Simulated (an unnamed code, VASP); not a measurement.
**One calculation of BaZnPF, two programs**

```
Ba Zn P F
1.0
     4.14249    0.00000    0.00000
     0.00000    4.14249    0.00000
     0.00000    0.00000    9.49427
Ba Zn P F
2 2 2 2
Cartesian
  2.0712 0.0000 3.1444
  0.0000 2.0712 6.3499
  2.0712 2.0712 0.0000
  0.0000 0.0000 0.0000
  0.0000 2.0712 1.3952
  2.0712 0.0000 8.0991
  2.0712 2.0712 4.7471
  0.0000 0.0000 4.7471
```

Alike in both runs: task single point; functional r2SCAN; k mesh 8 × 8 × 4; occupations fermi-dirac, width 0.02 eV; no spin polarisation.

```csv
,VASP,unnamed code
version,VASP 6.6.1,unnamed code
potentials or method,"VASP PAW PBE potentials, release 64 (Ba_sv, Zn, P, F)",PAW plane waves
plane-wave cutoff (eV),520,500
valence electrons in the cell,68,68
```

|  | VASP | unnamed code | unnamed code less VASP |
| --- | --- | --- | --- |
| pressure (GPa) | 0.7 | 0.0 | -0.70 |
| rms of the force components (eV/Å) | 0.039 | 0.001 | -0.0377 |

VASP's potentials were made for PBE, not for r2SCAN. Atom by atom the forces differ by 0.039 eV/Å (rms over components). With one functional, cell and mesh, what is left measures potentials, basis and numerics.

Neither program's run includes spin-orbit coupling.

Time and hardware:

- unnamed code: 67 s of wall time on 2 threads of an Intel Xeon Platinum 8488C (Sapphire Rapids), started by `dft run input.yaml --threads 2 --pin off --max-ram 5632MiB --backend cpu --events-out ev --progress --plain --runs-dir out`.

Each run was timed once on a shared host, so it is rough. A run may also have computed things that aren't shown. The unnamed code was a development build. These times show the scale of the cost.
